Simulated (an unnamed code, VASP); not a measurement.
## Li2O: VASP beside the unnamed code

Contents of INCAR:

```
PREC = Accurate ; ENCUT = 750
EDIFF = 1E-7 ; ISMEAR = -1
SIGMA = 0.03 ; LREAL = F
LASPH = T ; NELM = 120
ALGO = Normal ; ISIF = 3
LWAVE = F ; LCHARG = F
GGA = PE ; IBRION = 2
NSW = 100 ; EDIFFG = -0.005
GGA_COMPAT = F ; NELMIN = 4
```

File KPOINTS:

```
regular mesh
0
Gamma
  12 12 12
```

The input POSCAR:

```
Li2O
1.0
    0.0000000000      2.5553258337      2.5553258337
    2.5553258337      0.0000000000      2.5553258337
    2.5553258337      2.5553258337      0.0000000000
O Li
1 2
Direct
    0.0000000000      0.0000000000      0.0000000000
    0.2500000000      0.2500000000      0.2500000000
    0.7500000000      0.7500000000      0.7500000000
```

Input for the unnamed code:

```yaml
crystal:
  lattice:
    - [0.0, 2.5553258337, 2.5553258337]
    - [2.5553258337, 0.0, 2.5553258337]
    - [2.5553258337, 2.5553258337, 0.0]
  atoms:
    - { symbol: O, position: [0.0, 0.0, 0.0] }
    - { symbol: Li, position: [0.25, 0.25, 0.25] }
    - { symbol: Li, position: [0.75, 0.75, 0.75] }
kpoints:
  mp_grid: { grid: [12, 12, 12] }
scf:
  occupations: { method: fermi_dirac, width: 0.03 }
hamiltonian:
  xc: pbe
  pseudopotentials: { kind: paw }
output:
  forces: true
  stress: true
relax:
  f_tol: 0.005
  max_steps: 80
  cell: {}
```

Alike in both runs: task relaxation of cell and atoms; functional PBE; k mesh 12 × 12 × 12; occupations fermi-dirac, width 0.03 eV; no spin polarisation.

|  | VASP | unnamed code |
| --- | --- | --- |
| version | VASP 6.6.1 | unnamed code |
| potentials or method | VASP PAW PBE potentials, release 64 (O, Li_sv) | PAW with the unnamed code's default frozen-core files, scalar-relativistic |
| plane-wave cutoff (eV) | 750 | 420 |
| valence electrons in the cell | 12 | 12 |

|  | VASP | unnamed code | unnamed code less VASP |
| --- | --- | --- | --- |
| relaxed volume (Å³/atom) | 8.25 | 8.25 | -0.004 |
| relaxed cell length with the largest relative difference (Å) | 3.272 | 3.271 | -0.0005 |

Noted on VASP's run: the volume moved by over 15 %.
